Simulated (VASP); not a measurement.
A run of VASP 6.6.1:

The input INCAR:

```
SYSTEM = Ti
PREC = Accurate
ENCUT = 500
EDIFF = 1E-6
ISMEAR = 0
SIGMA = 0.15
LREAL = .FALSE.
LASPH = .TRUE.
NELM = 120
ALGO = Normal
ISIF = 2
LWAVE = .FALSE.
LCHARG = .FALSE.
GGA = RP
NBANDS = 25
GGA_COMPAT = .FALSE.
```

Contents of KPOINTS:

```
regular mesh
0
G
  12 12 14
  0 0 0
```

File POSCAR:

```
Ti
1.0
    4.6859000000      0.0000000000      0.0000000000
   -2.3429500000      4.0581084396      0.0000000000
    0.0000000000      0.0000000000      2.9450000000
Ti
3
Direct
    0.0000000000      0.0000000000      0.0000000000
    0.3333333333      0.6666666667      0.5000000000
    0.6666666667      0.3333333333      0.5000000000
```

Potentials or basis: VASP PAW PBE potentials, release 64 (Ti_sv).

Command:

```console
$ cat potpaw_PBE.64/Ti_sv/POTCAR > POTCAR
$ mpirun -np 1 vasp_std > vasp.out
```

Hardware: 1 thread of AMD EPYC 7R43 64-Core Processor (Zen 3) (shared host).

How long does it take, and how much memory?

It took 3.4 min on 1 thread of AMD EPYC 7R43 64-Core Processor (Zen 3), on a shared host, peak memory 0.25 GiB. Counts: scf iterations 15, k points 152.
